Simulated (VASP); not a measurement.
# Pb (Fm-3m) in VASP: a series of runs

The runs below take Pb through single point, relaxation of cell and atoms, with PBE+D4.

Program: VASP 6.6.1. These are calculated values, not measurements. Logs are shortened: lines on timing, memory, paths and dates and some standing lists are left out, and cuts for length are marked.

## (1) The cell of the first run

It takes space group Fm-3m (No. 225, cubic). The conventional cell has a = 4.930 Å, b = 4.930 Å, c = 4.930 Å, α = 90.00°, β = 90.00°, γ = 90.00°. Pb (site symmetry m-3m) has 12 Pb at 3.49 Å within 4.6 Å.

## (2) Single point, PBE+D4

File INCAR:

```
PREC     = Accurate       # precision mode
ENCUT    = 500            # plane-wave cutoff, eV
EDIFF    = 1E-6           # SCF threshold, eV
ISMEAR   = 0              # smearing method
SIGMA    = 0.1            # smearing width, eV
LREAL    = False          # projectors in reciprocal space
LASPH    = True           # aspherical terms in the spheres
NELM     = 120            # most SCF steps
ALGO     = Normal         # electronic algorithm
ISIF     = 2              # what is computed and relaxed
LWAVE    = False          # write WAVECAR
LCHARG   = False          # write CHGCAR
GGA      = PE             # functional
IVDW     = 13             # dispersion correction
NBANDS   = 13             # bands
GGA_COMPAT= False
```

File KPOINTS:

```
regular mesh
0
Gamma
  6 6 6
```

File POSCAR:

```
Pb
1.0
    0.0000000000      2.4650000000      2.4650000000
    2.4650000000      0.0000000000      2.4650000000
    2.4650000000      2.4650000000      0.0000000000
Pb
1
Direct
    0.0000000000      0.0000000000      0.0000000000
```

Potentials or basis: VASP PAW PBE potentials, release 64 (Pb_d).

Launch:

```bash
$ cat potpaw_PBE.64/Pb_d/POTCAR > POTCAR
$ mpirun -np 1 vasp_std > vasp.out
```

OUTCAR:

```text
PREC = Accurate
   ENCUT = 500
   EDIFF = 1E-6
   ISMEAR = 0
   LREAL = False
   LASPH = True
   NELM = 120
   ISIF = 2
   GGA = PE
   IVDW = 13

 ion  position               nearest neighbor table
   1  0.000  0.000  0.000-

  LATTYP: Found a face centered cubic cell.
 ALAT       =     4.9300000000

  Lattice vectors:

 A1 = (   0.0000000000,   2.4650000000,   2.4650000000)
 A2 = (   2.4650000000,   0.0000000000,   2.4650000000)
 A3 = (   2.4650000000,   2.4650000000,   0.0000000000)

Analysis of symmetry for initial positions (statically):
=====================================================================
 Subroutine PRICEL returns:
 Original cell was already a primitive cell.

 Routine SETGRP: Setting up the symmetry group for a
 face centered cubic supercell.

 Subroutine GETGRP returns: Found 48 space group operations
 (whereof 48 operations were pure point group operations)
 out of a pool of 48 trial point group operations.

The static configuration has the point symmetry O_h .

Analysis of symmetry for dynamics (positions and initial velocities):
=====================================================================
 Subroutine PRICEL returns:
 Original cell was already a primitive cell.

 Routine SETGRP: Setting up the symmetry group for a
 face centered cubic supercell.

 Subroutine GETGRP returns: Found 48 space group operations
 (whereof 48 operations were pure point group operations)
 out of a pool of 48 trial point group operations.

The dynamic configuration has the point symmetry O_h .

 Subroutine INISYM returns: Found 48 space group operations
 (whereof 48 operations are pure point group operations),
 and found     1 'primitive' translations

----------------------------------------------------------------------------------------

                                     Primitive cell

  volume of cell :      29.9558

  direct lattice vectors                    reciprocal lattice vectors
     0.000000000  2.465000000  2.465000000    -0.202839757  0.202839757  0.202839757
     2.465000000  0.000000000  2.465000000     0.202839757 -0.202839757  0.202839757
     2.465000000  2.465000000  0.000000000     0.202839757  0.202839757 -0.202839757

  length of vectors
     3.486036431  3.486036431  3.486036431     0.351328764  0.351328764  0.351328764

  position of ions in fractional coordinates (direct lattice)
     0.000000000  0.000000000  0.000000000

  ion indices of the primitive-cell ions
   primitive index   ion index
                 1           1

----------------------------------------------------------------------------------------

 KPOINTS: regular mesh

Automatic generation of k-mesh.
 Grid dimensions read from file:
 generate k-points for:    6    6    6

 Generating k-lattice:

  Cartesian coordinates                     Fractional coordinates (reciprocal lattice)
    -0.033806626  0.033806626  0.033806626     0.166666667  0.000000000  0.000000000
     0.033806626 -0.033806626  0.033806626     0.000000000  0.166666667  0.000000000
     0.033806626  0.033806626 -0.033806626     0.000000000  0.000000000  0.166666667

  Length of vectors
     0.058554794  0.058554794  0.058554794

  Shift w.r.t. Gamma in fractional coordinates (k-lattice)
     0.000000000  0.000000000  0.000000000

 Subroutine IBZKPT returns following result:
 ===========================================

 Found     16 irreducible k-points:

 Following reciprocal coordinates:
            Coordinates               Weight
  0.000000  0.000000  0.000000      1.000000
  0.166667  0.000000  0.000000      8.000000
  0.333333  0.000000  0.000000      8.000000
  0.500000  0.000000  0.000000      4.000000
  0.166667  0.166667  0.000000      6.000000
  0.333333  0.166667  0.000000     24.000000
[... 8 lines left out ...]
 -0.333333  0.333333  0.166667     24.000000
 -0.333333  0.500000  0.166667     12.000000
   k-points           NKPTS =     16   k-points in BZ     NKDIM =     16   number of bands    NBANDS=     13
   number of dos      NEDOS =    301   number of ions     NIONS =      1
   total plane-waves  NPLWV =  21952
   dimension x,y,z NGX =    28 NGY =   28 NGZ =   28
   dimension x,y,z NGXF=    56 NGYF=   56 NGZF=   56
   ions per type =               1
   NGX,Y,Z   is equivalent  to a cutoff of  13.35, 13.35, 13.35 a.u.
   NGXF,Y,Z  is equivalent  to a cutoff of  26.71, 26.71, 26.71 a.u.
 SYSTEM =  unknown system
   PREC   = accura    normal or accurate (medium, high low for compatibility)
   ISTART =      0    job   : 0-new  1-cont  2-samecut
   ICHARG =      2    charge: 1-file 2-atom 10-const
   ISPIN  =      1    spin polarized calculation?
   LNONCOLLINEAR =      F non collinear calculations
   LSORBIT =      F    spin-orbit coupling
   LASPH  =      T    aspherical Exc in radial PAW
   ENCUT  =  500.0 eV  36.75 Ry    6.06 a.u.   6.36  6.36  6.36*2*pi/ulx,y,z
   NELM   =    120;   NELMIN=  2; NELMDL= -5     # of ELM steps
   EDIFF  = 0.1E-05   stopping-criterion for ELM
   LREAL  =      F    real-space projection
   EDIFFG = 0.1E-04   stopping-criterion for IOM
   NSW    =      0    number of steps for IOM
   IBRION =     -1    ionic relax: 0-MD 1-quasi-New 2-CG
   NFREE  =      0    steps in history (QN), initial steepest desc. (CG)
   ISIF   =      2    stress and relaxation
   ISYM   =      2    0-nonsym 1-usesym 2-fastsym
   POTIM  = 0.5000    time-step for ionic-motion
   TEBEG  =    0.0;   TEEND  =   0.0 temperature during run
   PSTRESS=    0.0 pullay stress
   NELECT =      14.0000    total number of electrons
   NUPDOWN=      -1.0000    fix difference up-down
   EMIN   =  10.00;   EMAX   =-10.00  energy-range for DOS
   EFERMI =   0.00;   METHOD = LEGACY
   ISMEAR =     0;   SIGMA  =   0.10  broadening in eV -4-tet -1-fermi 0-gaus
   EFERMI_NEDOS =   21; number of points for ismear=-14 and -15
   IALGO  =     38    algorithm
   IMIX   =      4    mixing-type and parameters
     AMIX     =   0.40;   BMIX     =  1.00
     AMIX_MAG =   1.60;   BMIX_MAG =  1.00
  volume/ion in A,a.u.               =      29.96       202.15
  Fermi-wavevector in a.u.,A,eV,Ry     =   1.270449  2.400801 21.960358  1.614041
  Thomas-Fermi vector in A             =   2.403436
   LORBIT       =      0    0 simple, 1 ext, 2 COOP (PROOUT), +10 PAW based schemes
   GGA     = PE    functional components
   LHFCALC =     F    Hartree Fock is set to
   AEXX    =    0.0000 exact exchange contribution
   IVDW    =    13    specifies the selected vdW correction
   LEPSILON=     F    determine dielectric tensor
   LRPA    =     F    only Hartree local field effects (RPA)
 non-spin polarized calculation
 Gauss-broadening in eV      SIGMA  =   0.10
  energy-cutoff  :      500.00
  volume of cell :       29.96
 maximum number of plane-waves:       778
 NGX is ok and might be reduce to    28

 number of electron      13.9999999 magnetization

 Free energy of the ion-electron system (eV)
  ---------------------------------------------------
  ext. energy  EPLUGINS =         0.00000000
  ---------------------------------------------------
  free energy    TOTEN  =        -3.44410779 eV

  energy without entropy =       -3.43938361  energy(sigma->0) =       -3.44174570

 E-fermi :   7.5761     XC(G=0): -10.2337

 val. band max:        7.4336599166   @ k =   0.3333   0.3333   0.0000
 cond. band min:       7.6487250930   @ k =   0.3333   0.1667   0.0000
 fundamental gap:      0.2150651764
 Fermi energy:         7.5760603149

 k-point     1 :       0.0000    0.0000    0.0000
  band No.  band energies     occupation
      1      -9.6350      2.00000
      2      -9.6350      2.00000
      3      -9.6350      2.00000
      4      -9.4935      2.00000
      5      -9.4935      2.00000
      6      -4.4067      2.00000
      7      14.9444      0.00000
      8      14.9444      0.00000
      9      14.9444      0.00000
     10      17.1967      0.00000
     11      18.9412      0.00000
     12      20.0015      0.00000
     13      20.0015      0.00000

 k-point     2 :       0.1667    0.0000    0.0000
  band No.  band energies     occupation
      1      -9.6379      2.00000
      2      -9.6048      2.00000
      3      -9.6048      2.00000
      4      -9.4875      2.00000
      5      -9.4875      2.00000
      6      -3.8643      2.00000
      7      10.7819      0.00000
      8      14.3696      0.00000
      9      14.3696      0.00000
     10      16.6403      0.00000
     11      20.0960      0.00000
     12      20.6654      0.00000
     13      20.6657      0.00000

 k-point     3 :       0.3333    0.0000    0.0000
  band No.  band energies     occupation
      1      -9.6544      2.00000
      2      -9.6099      2.00000
      3      -9.6099      2.00000
      4      -9.4072      2.00000
      5      -9.4072      2.00000
      6      -2.2826      2.00000
      7       5.8869      2.00000
      8      13.4688      0.00000
      9      13.4688      0.00000
     10      16.4157      0.00000
     11      18.0544      0.00000
     12      19.2183      0.00000
     13      19.2183      0.00000

 k-point     4 :       0.5000    0.0000    0.0000
  band No.  band energies     occupation
      1      -9.6671      2.00000
      2      -9.6263      2.00000
      3      -9.6263      2.00000
      4      -9.3519      2.00000
      5      -9.3519      2.00000
      6      -0.7065      2.00000
      7       3.1623      2.00000
      8      13.0787      0.00000
      9      13.0787      0.00000
     10      16.6810      0.00000
     11      17.0055      0.00000
     12      18.7045      0.00000
     13      18.7045      0.00000

 k-point     5 :       0.1667    0.1667    0.0000
  band No.  band energies     occupation
      1      -9.6780      2.00000
      2      -9.5589      2.00000
      3      -9.5589      2.00000
      4      -9.5411      2.00000
      5      -9.4618      2.00000
      6      -3.6842      2.00000
      7      11.9388      0.00000
      8      12.7854      0.00000
      9      12.7854      0.00000
     10      15.7864      0.00000
     11      17.2575      0.00000
     12      22.6544      0.00000
     13      22.8736      0.00000
[... 129 lines left out ...]
 k-point    14 :       0.5000    0.3333    0.1667
  band No.  band energies     occupation
      1      -9.6662      2.00000
      2      -9.6207      2.00000
      3      -9.5177      2.00000
      4      -9.4032      2.00000
      5      -9.3914      2.00000
      6      -0.9819      2.00000
      7       6.3374      2.00000
      8       8.1816      0.00000
      9      10.4899      0.00000
     10      16.6847      0.00000
     11      17.6744      0.00000
     12      19.8643      0.00000
     13      24.6172      0.00000

 k-point    15 :      -0.3333    0.3333    0.1667
  band No.  band energies     occupation
      1      -9.6425      2.00000
      2      -9.5980      2.00000
      3      -9.5034      2.00000
      4      -9.4640      2.00000
      5      -9.3494      2.00000
      6       0.2911      2.00000
      7       4.7696      2.00000
      8       7.4326      1.95752
      9       9.4652      0.00000
     10      16.8931      0.00000
     11      18.8522      0.00000
     12      21.7205      0.00000
     13      21.7806      0.00000

 k-point    16 :      -0.3333    0.5000    0.1667
  band No.  band energies     occupation
      1      -9.6923      2.00000
      2      -9.6559      2.00000
      3      -9.4477      2.00000
      4      -9.4195      2.00000
      5      -9.3146      2.00000
      6       0.8153      2.00000
      7       4.9944      2.00000
      8       7.3495      1.99864
      9       8.0105      0.00000
     10      16.3090      0.00000
     11      17.1758      0.00000
     12      22.3256      0.00000
     13      22.7516      0.00000

------------------------ aborting loop because EDIFF is reached ----------------------------------------

  DFT-D4 for vdW energy calculation

  Edisp (eV):   -0.43584

  FORCE on cell =-STRESS in cart. coord.  units (eV):
  Direction    XX          YY          ZZ          XY          YZ          ZX
  --------------------------------------------------------------------------------------
  -------------------------------------------------------------------------------------
  Total       0.31296     0.31296     0.31296     0.00000    -0.00000     0.00000
  in kB      16.73857    16.73857    16.73857     0.00000    -0.00000     0.00000
  external pressure =       16.74 kB  Pullay stress =        0.00 kB

 VOLUME and BASIS-vectors are now :
 -----------------------------------------------------------------------------
  energy-cutoff  :      500.00
  volume of cell :       29.96
      direct lattice vectors                 reciprocal lattice vectors
     0.000000000  2.465000000  2.465000000    -0.202839757  0.202839757  0.202839757
     2.465000000  0.000000000  2.465000000     0.202839757 -0.202839757  0.202839757
     2.465000000  2.465000000  0.000000000     0.202839757  0.202839757 -0.202839757

 POSITION                                       TOTAL-FORCE (eV/Angst)
 -----------------------------------------------------------------------------------
      0.00000      0.00000      0.00000        -0.000000      0.000000     -0.000000
 -----------------------------------------------------------------------------------
    total drift:                               -0.000000     -0.000000     -0.000000

  FREE ENERGIE OF THE ION-ELECTRON SYSTEM (eV)
  ---------------------------------------------------
  free  energy   TOTEN  =        -3.8799463679 eV

  energy  without entropy=       -3.8752221910  energy(sigma->0) =       -3.87758428
```

Run time: 8.8 s. Hardware: 1 thread of Intel Xeon 8481C, shared host; peak memory 0.15 GiB.

Results:

```yaml
Free_energy: -3.8799 eV
Pressure: 1.7 GPa
Band_gap_on_the_k_mesh: zero (bands 7 and 8 overlap by 9.09 eV)
Dispersion_energy_per_atom: -0.436 eV
```

Levels at points of the mesh, in eV from the Fermi level:
```tsv
k point	band 5	band 6	band 7	band 8	band 9	band 10
(0.00, 0.00, 0.00)	-17.07	-11.98	7.37	7.37	7.37	9.62
(0.50, 0.00, 0.00)	-16.93	-8.28	-4.41	5.50	5.50	9.10
(0.50, 0.50, 0.00)	-16.89	-6.84	-3.47	1.92	1.92	5.28
```

Caveat: the k points lie up to 0.37 Å⁻¹ apart, too coarse for converged energies and pressures of a metal; spin-orbit coupling is left out, which moves the levels of the heavy elements.

(Part 1 of 2 ends here.)

The gap in the log of VASP goes by the Fermi energy; the results here count the filled bands.